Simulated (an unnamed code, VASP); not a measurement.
**Y in VASP and in the unnamed code**

```
Y
1.0
     3.66310    0.00000    0.00000
    -1.83155    3.17234    0.00000
     0.00000    0.00000    5.81470
Y
2
Direct
  0.33333 0.66667 0.25000
  0.66667 0.33333 0.75000
```

Alike in both runs: task relaxation of cell and atoms; functional PBE; k mesh 15 × 15 × 8; occupations gaussian, width 0.1 eV; no spin polarisation.

```csv
,VASP,unnamed code
version,VASP 6.6.1,unnamed code
potentials or method,"VASP PAW PBE potentials, release 64 (Y_sv)","scalar-relativistic, plane waves, PAW"
plane-wave cutoff (eV),600,420
valence electrons in the cell,22,22
```

```csv
,VASP,unnamed code,unnamed code less VASP
"gap on the k mesh at the Fermi level, each at its own relaxed structure (eV)",none,none,-
relaxed volume (Å³/atom),32.75,32.83,+0.076
relaxed length of the cell vector where the two differ most in proportion (Å),5.668,5.675,+0.0076
```

A gap of «none» marks a metal or a gap that the smearing closes.

Time and hardware:

|  | VASP | unnamed code |
| --- | --- | --- |
| wall time | not given | 31 s |
| run on | 1 core | 1 thread |
| processor | Intel Xeon 8259CL | Intel Xeon Platinum 8488C (Sapphire Rapids) |
| launch command | `mpirun -np 1 vasp_std > vasp.out` | `dft run input.yaml --threads 1 --pin off --max-ram 2560MiB --backend cpu --events-out ev --progress --plain --runs-dir out` |

Each time is that of a single run on a host shared with other jobs, which can slow it. The unnamed code's time covers its whole relaxation, of 4 steps. The unnamed code was a development build.
